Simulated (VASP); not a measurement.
# GaSb (I-4m2) in VASP: further runs

Runs on GaSb. Level: PBE. Tasks: single point.

Program: VASP 6.6.1. These are calculated values, not measurements. Logs are shortened: lines on timing, memory, paths and dates and some standing lists are left out, and cuts for length are marked.

### Step 1. The cell of the first run

The structure is tetragonal, space group I-4m2 (No. 119). Conventional cell: a = 5.660 Å, b = 5.660 Å, c = 2.783 Å, α = 90.00°, β = 90.00°, γ = 90.00°. Ga (site symmetry -4m2) has 2 Ga at 2.78 Å and 8 Sb at 2.91 to 3.52 Å within 3.7 Å. Sb (site symmetry -4m2) has 2 Sb at 2.78 Å and 8 Ga at 2.91 to 3.52 Å within 3.7 Å.

### Step 2. Single point, PBE

INCAR reads:

```
SYSTEM = GaSb
  PREC = Accurate
  ENCUT = 520
  EDIFF = 1E-6
  ISMEAR = 0
  SIGMA = 0.15
  LREAL = .FALSE.
  LASPH = .TRUE.
  NELM = 60
  ALGO = Normal
  ISIF = 2
  LWAVE = .FALSE.
  LCHARG = .FALSE.
  GGA = PE
  NBANDS = 16
```

KPOINTS reads:

```
regular mesh
0
G
  16 16 16
  0 0 0
```

POSCAR reads:

```
GaSb
1.0
   -2.8302500000      2.8302500000      1.3913500000
    2.8302500000     -2.8302500000      1.3913500000
    2.8302500000      2.8302500000     -1.3913500000
Ga Sb
1 1
Direct
    0.2500000000      0.7500000000      0.5000000000
    0.0000000000      0.0000000000      0.0000000000
```

Potentials or basis: VASP PAW PBE potentials, release 64 (Ga_d, Sb).

Run with:

```
$ cat potpaw_PBE.64/Ga_d/POTCAR potpaw_PBE.64/Sb/POTCAR > POTCAR
$ mpirun -np 1 vasp_std > vasp.out
```

OUTCAR:

```text
SYSTEM = GaSb
   PREC = Accurate
   ENCUT = 520
   EDIFF = 1E-6
   ISMEAR = 0
   LREAL = .FALSE.
   LASPH = .TRUE.
   NELM = 60
   ISIF = 2
   GGA = PE

 ion  position               nearest neighbor table
   1  0.250  0.750  0.500-   2 2.91   2 2.91   2 2.91   2 2.91
   2  0.000  0.000  0.000-   1 2.91   1 2.91   1 2.91   1 2.91

  LATTYP: Found a body centered tetragonal cell.
 ALAT       =     5.6605000000
 C/A-ratio  =     0.4915996820

  Lattice vectors:

 A1 = (  -2.8302500000,   2.8302500000,   1.3913500000)
 A2 = (   2.8302500000,  -2.8302500000,   1.3913500000)
 A3 = (   2.8302500000,   2.8302500000,  -1.3913500000)

Analysis of symmetry for initial positions (statically):
=====================================================================
 Subroutine PRICEL returns:
 Original cell was already a primitive cell.

 Routine SETGRP: Setting up the symmetry group for a
 body centered tetragonal supercell.

 Subroutine GETGRP returns: Found  8 space group operations
 (whereof  8 operations were pure point group operations)
 out of a pool of 16 trial point group operations.

The static configuration has the point symmetry D_2d.

Analysis of symmetry for dynamics (positions and initial velocities):
=====================================================================
 Subroutine PRICEL returns:
 Original cell was already a primitive cell.

 Routine SETGRP: Setting up the symmetry group for a
 body centered tetragonal supercell.

 Subroutine GETGRP returns: Found  8 space group operations
 (whereof  8 operations were pure point group operations)
 out of a pool of 16 trial point group operations.

The dynamic configuration has the point symmetry D_2d.

 Subroutine INISYM returns: Found  8 space group operations
 (whereof  8 operations are pure point group operations),
 and found     1 'primitive' translations

----------------------------------------------------------------------------------------

                                     Primitive cell

  volume of cell :      44.5806

  direct lattice vectors                    reciprocal lattice vectors
    -2.830250000  2.830250000  1.391350000     0.000000000  0.176662839  0.359363208
     2.830250000 -2.830250000  1.391350000     0.176662839  0.000000000  0.359363208
     2.830250000  2.830250000 -1.391350000     0.176662839  0.176662839  0.000000000

  length of vectors
     4.237509286  4.237509286  4.237509286     0.400439351  0.400439351  0.249838983

  position of ions in fractional coordinates (direct lattice)
     0.250000000  0.750000000  0.500000000
     0.000000000  0.000000000  0.000000000

[... 77 lines left out ...]
   LREAL  =      F    real-space projection
   EDIFFG = 0.1E-04   stopping-criterion for IOM
   NSW    =      0    number of steps for IOM
   IBRION =     -1    ionic relax: 0-MD 1-quasi-New 2-CG
   NFREE  =      0    steps in history (QN), initial steepest desc. (CG)
   ISIF   =      2    stress and relaxation
   ISYM   =      2    0-nonsym 1-usesym 2-fastsym
   POTIM  = 0.5000    time-step for ionic-motion
   TEBEG  =    0.0;   TEEND  =   0.0 temperature during run
   PSTRESS=    0.0 pullay stress
   NELECT =      18.0000    total number of electrons
   NUPDOWN=      -1.0000    fix difference up-down
   EMIN   =  10.00;   EMAX   =-10.00  energy-range for DOS
   EFERMI =   0.00;   METHOD = LEGACY
   ISMEAR =     0;   SIGMA  =   0.15  broadening in eV -4-tet -1-fermi 0-gaus
   EFERMI_NEDOS =   21; number of points for ismear=-14 and -15
   IALGO  =     38    algorithm
   IMIX   =      4    mixing-type and parameters
     AMIX     =   0.40;   BMIX     =  1.00
     AMIX_MAG =   1.60;   BMIX_MAG =  1.00
  volume/ion in A,a.u.               =      22.29       150.42
  Fermi-wavevector in a.u.,A,eV,Ry     =   1.209995  2.286560 19.920134  1.464089
  Thomas-Fermi vector in A             =   2.345556
   LORBIT       =      0    0 simple, 1 ext, 2 COOP (PROOUT), +10 PAW based schemes
   GGA     = PE    functional components
   LHFCALC =     F    Hartree Fock is set to
   AEXX    =    0.0000 exact exchange contribution
   IVDW    =     0    specifies the selected vdW correction
   LEPSILON=     F    determine dielectric tensor
   LRPA    =     F    only Hartree local field effects (RPA)
 non-spin polarized calculation
 Gauss-broadening in eV      SIGMA  =   0.15
  energy-cutoff  :      520.00
  volume of cell :       44.58
 maximum number of plane-waves:      1220
   NGX = 15   NGY = 15   NGZ = 15

 number of electron      18.0000005 magnetization

 Free energy of the ion-electron system (eV)
  ---------------------------------------------------
  ext. energy  EPLUGINS =         0.00000000
  ---------------------------------------------------
  free energy    TOTEN  =        -6.75839676 eV

  energy without entropy =       -6.74970327  energy(sigma->0) =       -6.75405001

 E-fermi :   7.4540     XC(G=0): -10.5921

 val. band max:        7.4537896071   @ k =  -0.1875   0.3750   0.1250
 cond. band min:       7.4570812722   @ k =  -0.1875  -0.2500   0.1875
 fundamental gap:      0.0032916651
 Fermi energy:         7.4539661885

 k-point     1 :       0.0000    0.0000    0.0000
  band No.  band energies     occupation
      1      -7.6092      2.00000
      2      -7.4265      2.00000
      3      -7.4224      2.00000
      4      -7.3183      2.00000
      5      -7.3183      2.00000
      6      -5.2623      2.00000
[... 433 lines left out ...]
      3      -7.4219      2.00000
      4      -7.3183      2.00000
      5      -7.3181      2.00000
      6      -5.2317      2.00000
[... 8 lines left out ...]
     15      17.8225      0.00000
     16      18.6083      0.00000

 [... further k-points ...]

------------------------ aborting loop because EDIFF is reached ----------------------------------------

  FORCE on cell =-STRESS in cart. coord.  units (eV):
  Direction    XX          YY          ZZ          XY          YZ          ZX
  --------------------------------------------------------------------------------------
  -------------------------------------------------------------------------------------
  Total        0.4902782      0.4902782      4.7639706      0.0000000     -0.0000000      0.0000000
  in kB       17.6200512     17.6200512    171.2117910      0.0000000     -0.0000000      0.0000000
  external PRESSURE =      68.8172978 kB  Pullay stress =       0.0000000 kB

 VOLUME and BASIS-vectors are now :
 -----------------------------------------------------------------------------
  energy-cutoff  :      520.00
  volume of cell :       44.58
      direct lattice vectors                 reciprocal lattice vectors
    -2.830250000  2.830250000  1.391350000     0.000000000  0.176662839  0.359363208
     2.830250000 -2.830250000  1.391350000     0.176662839  0.000000000  0.359363208
     2.830250000  2.830250000 -1.391350000     0.176662839  0.176662839  0.000000000

 POSITION                                       TOTAL-FORCE (eV/Angst)
 -----------------------------------------------------------------------------------
      2.83025     -0.00000      0.69568        -0.000000      0.000000      0.000000
      0.00000      0.00000      0.00000         0.000000     -0.000000     -0.000000
 -----------------------------------------------------------------------------------
    total drift:                                0.000000     -0.000000     -0.000000

  FREE ENERGIE OF THE ION-ELECTRON SYSTEM (eV)
  ---------------------------------------------------
  free  energy   TOTEN  =        -6.7583967583 eV

  energy  without entropy=       -6.7497032658  energy(sigma->0) =       -6.75405001
```

stdout:

```text
POSCAR found type information on POSCAR GaSb
 POSCAR found :  2 types and       2 ions
 scaLAPACK will be used
 LDA part: xc-table for (Slater+PW92), standard interpolation
 POSCAR, INCAR and KPOINTS ok, starting setup
 FFT: planning ... GRIDC
 FFT: planning ... GRID_SOFT
 FFT: planning ... GRID
 WAVECAR not read
 entering main loop
```

Wall time 3.4 min (1 thread of Intel Xeon 6975P-C (Granite Rapids), shared host); peak memory 0.38 GiB.

What came out:

```yaml
Free_energy: -6.7584 eV
Pressure: 6.9 GPa
Band_gap_on_the_k_mesh: zero (bands 9 and 10 overlap by 3.95 eV)
```

Stress tensor (GPa, compression positive):
```
 1.76  0.00  0.00
 0.00  1.76  0.00
 0.00  0.00 17.12
```

Caveat: the stress differs along the axes, from 2 to 17 GPa; spin-orbit coupling is left out, which moves the levels of the heavy elements.

### Step 3. Single point, PBE

This run uses another cell than the first one, of 22.59 Å³/atom.

INCAR reads:

```
SYSTEM = GaSb
  ALGO = Normal
  EDIFF = 1E-6
  ENCUT = 520
  GGA = PE
  ISIF = 2
  ISMEAR = 0
  LASPH = .True.
  LCHARG = .True.
  LELF = .True.
  LREAL = .False.
  LVHAR = .True.
  LWAVE = .False.
  NBANDS = 16
  NELM = 100
  PREC = Accurate
  SIGMA = 0.15
```

KPOINTS reads:

```
k-points
0
Gamma
  16 16 16
  0 0 0
```

POSCAR reads:

```
GaSb
1.0
   -2.5721500000      2.5721500000      1.7075500000
    2.5721500000     -2.5721500000      1.7075500000
    2.5721500000      2.5721500000     -1.7075500000
Ga Sb
1 1
Direct
    0.2500000000      0.7500000000      0.5000000000
    0.0000000000      0.0000000000      0.0000000000
```

Potentials or basis: VASP PAW PBE potentials, release 64 (Ga_d, Sb).

Run with:

```
$ cat potpaw_PBE.64/Ga_d/POTCAR potpaw_PBE.64/Sb/POTCAR > POTCAR
$ mpirun -np 1 vasp_std > vasp.out
```

It took 3.7 min on 1 thread of Intel Xeon 6975P-C (Granite Rapids), shared host; peak memory 0.38 GiB.

Results (log left out):

| Item | Value |
| --- | --- |
| Free energy | -6.8238 eV |
| Pressure | 6.2 GPa |
| Band gap on the k mesh | zero (bands 9 and 10 overlap by 5.36 eV) |

Stress tensor (GPa, compression positive):
```
8.56 0.00 0.00
0.00 8.56 0.00
0.00 0.00 1.46
```

Levels at points of the mesh, in eV from the Fermi level:
```csv
k point,band 5,band 6,band 7,band 8,band 9,band 10,band 11,band 12,band 13,band 14
"(0.00, 0.00, 0.00)",-15.03,-12.46,-1.48,-1.48,-1.35,3.66,3.91,6.00,7.31,7.31
"(0.50, 0.00, 0.00)",-15.00,-9.17,-6.34,-2.12,-2.09,-0.99,2.22,3.86,5.92,9.33
"(0.50, 0.50, 0.00)",-15.01,-10.50,-8.37,0.47,1.39,3.48,3.52,4.09,5.16,6.85
"(0.50, 0.50, 0.50)",-14.98,-8.83,-5.69,-5.23,-5.23,1.45,2.79,11.60,11.60,12.62
```

Caveat: the stress differs along the axes, from 1 to 9 GPa; spin-orbit coupling is left out, which moves the levels of the heavy elements.

### Step 4. Single point, PBE

This run uses another cell than the first one, of 22.56 Å³/atom.

INCAR is that of step 3.

KPOINTS is that of step 3.

POSCAR reads:

```
GaSb
1.0
   -2.6274500000      2.6274500000      1.6338000000
    2.6274500000     -2.6274500000      1.6338000000
    2.6274500000      2.6274500000     -1.6338000000
Ga Sb
1 1
Direct
    0.2500000000      0.7500000000      0.5000000000
    0.0000000000      0.0000000000      0.0000000000
```

Run with:

```
$ cat potpaw_PBE.64/Ga_d/POTCAR potpaw_PBE.64/Sb/POTCAR > POTCAR
$ mpirun -np 1 vasp_std > vasp.out
```

Run time: 3.7 min. Hardware: 1 thread of Intel Xeon 6975P-C (Granite Rapids), shared host; peak memory 0.38 GiB.

It converged, with:

* Free energy: -6.9011 eV
* Pressure: 5.3 GPa
* Band gap on the k mesh: zero (bands 9 and 10 overlap by 5.42 eV)

Stress tensor (GPa, compression positive):
```
7.24 0.00 0.00
0.00 7.24 0.00
0.00 0.00 1.46
```

Levels at points of the mesh, in eV from the Fermi level:
| k point | band 6 | band 7 | band 8 | band 9 | band 10 | band 11 | band 12 | band 13 |
| --- | --- | --- | --- | --- | --- | --- | --- | --- |
| (0.00, 0.00, 0.00) | -12.48 | -2.01 | -1.76 | -1.76 | 3.58 | 4.38 | 6.79 | 7.58 |
| (0.50, 0.00, 0.00) | -8.88 | -6.18 | -2.32 | -1.95 | -1.15 | 2.21 | 3.62 | 5.62 |
| (0.50, 0.50, 0.00) | -10.67 | -8.44 | 0.30 | 1.74 | 2.96 | 3.03 | 4.13 | 5.72 |
| (0.50, 0.50, 0.50) | -9.14 | -5.90 | -5.33 | -5.33 | 2.35 | 3.74 | 11.58 | 11.58 |

Caveat: the stress differs along the axes, from 1 to 7 GPa; spin-orbit coupling is left out, which moves the levels of the heavy elements.

### Step 5. Single point, PBE

This run uses another cell than the first one, of 22.61 Å³/atom.

INCAR reads:

```
SYSTEM = GaSb
  PREC = Accurate
  ENCUT = 520
  EDIFF = 1E-6
  ISMEAR = 0
  SIGMA = 0.15
  LREAL = .FALSE.
  LASPH = .TRUE.
  NELM = 80
  ALGO = Normal
  ISIF = 2
  LWAVE = .FALSE.
  LCHARG = .TRUE.
  GGA = PE
  LELF = .TRUE.
  LVHAR = .TRUE.
  NBANDS = 16
```

KPOINTS reads:

```
regular mesh
0
G
  16 16 16
  0 0 0
```

POSCAR reads:

```
GaSb
1.0
   -2.7196500000      2.7196500000      1.5284000000
    2.7196500000     -2.7196500000      1.5284000000
    2.7196500000      2.7196500000     -1.5284000000
Ga Sb
1 1
Direct
    0.2500000000      0.7500000000      0.5000000000
    0.0000000000      0.0000000000      0.0000000000
```

Run with:

```
$ cat potpaw_PBE.64/Ga_d/POTCAR potpaw_PBE.64/Sb/POTCAR > POTCAR
$ mpirun -np 1 vasp_std > vasp.out
```

Wall time 2.8 min (1 thread of Intel Xeon 6975P-C (Granite Rapids), shared host); peak memory 0.38 GiB.

The run converged. Its results:

* Free energy: -6.9555 eV
* Pressure: 4.1 GPa
* Band gap on the k mesh: zero (bands 9 and 10 overlap by 4.85 eV)

Stress tensor (GPa, compression positive):
```
3.81 0.00 0.00
0.00 3.81 0.00
0.00 0.00 4.57
```

Levels at points of the mesh, in eV from the Fermi level:
```tsv
k point	band 6	band 7	band 8	band 9	band 10	band 11	band 12	band 13
(0.00, 0.00, 0.00)	-12.46	-3.03	-2.15	-2.15	3.19	5.82	7.29	7.29
(0.50, 0.00, 0.00)	-8.28	-5.87	-2.54	-1.52	-1.30	2.33	3.38	5.31
(0.50, 0.50, 0.00)	-10.91	-8.47	-0.15	1.69	2.08	2.24	5.18	7.14
(0.50, 0.50, 0.50)	-9.64	-6.22	-5.39	-5.39	4.10	5.54	10.76	10.76
```

Caveat: the cell stands under pressure; spin-orbit coupling is left out, which moves the levels of the heavy elements.

### Step 6. Summary

| cell | gap on the mesh (eV) | pressure (GPa) |
| --- | --- | --- |
| a = 4.238 Å, angles 96.2, 96.2, 141.7°, 2 atoms | none | 6.9 |
| a = 4.018 Å, angles 100.4, 100.4, 129.7°, 2 atoms | none | 6.2 |
| a = 4.059 Å, angles 99.3, 99.3, 132.5°, 2 atoms | none | 5.3 |
| a = 4.139 Å, angles 97.8, 97.8, 136.7°, 2 atoms | none | 4.1 |

Alike in all rows: task single point; level PBE; potentials or basis VASP PAW PBE potentials, release 64 (Ga_d, Sb); no spin polarisation; k mesh 16 × 16 × 16; cutoff (eV) 520; smearing gaussian 0.15 eV.

Caveats: spin-orbit coupling is left out, which moves the levels of the heavy elements; the stress differs along the axes, from 2 to 17 GPa (at least some runs); the stress differs along the axes, from 1 to 9 GPa (at least some runs); the stress differs along the axes, from 1 to 7 GPa (at least some runs); the cell stands under pressure (at least some runs).

Total energies depend on the potentials used, so only differences within one code and one set of settings carry meaning.

The gap in the log of VASP goes by the Fermi energy; the results here count the filled bands.